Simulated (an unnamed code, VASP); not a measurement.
Two plane-wave programs on F

```
F
1.0
    12.00000    0.00000    0.00000
     0.00000   12.30000    0.00000
     0.00000    0.00000   12.60000
F
2
Direct
  0.50000 0.50000 0.44508
  0.50000 0.50000 0.55492
```

Alike in both runs: functional LDA; k mesh 1 × 1 × 1; occupations fermi-dirac, width 0.01 eV; no spin polarisation.

The unnamed code relaxed the structure, and its values are those at the end. VASP's run is a single point on that final structure, the one shown.

|  | VASP | unnamed code |
| --- | --- | --- |
| version | VASP 6.6.1 | unnamed code |
| potentials or method | VASP PAW LDA potentials, release 64 (F), cutoff 520 eV | plane waves (420 eV) with PAW, scalar-relativistic |
| valence electrons in the cell | 14 | 14 |

```csv
,VASP,unnamed code,unnamed code less VASP
rms of the force components (eV/Å),0.347,0.000,-0.3467
```

LDA's correlation is that of Perdew and Zunger in VASP and of Perdew and Wang (1992) in the unnamed code. One of these differences is far larger than is usual between the two programs; its cause wasn't traced.
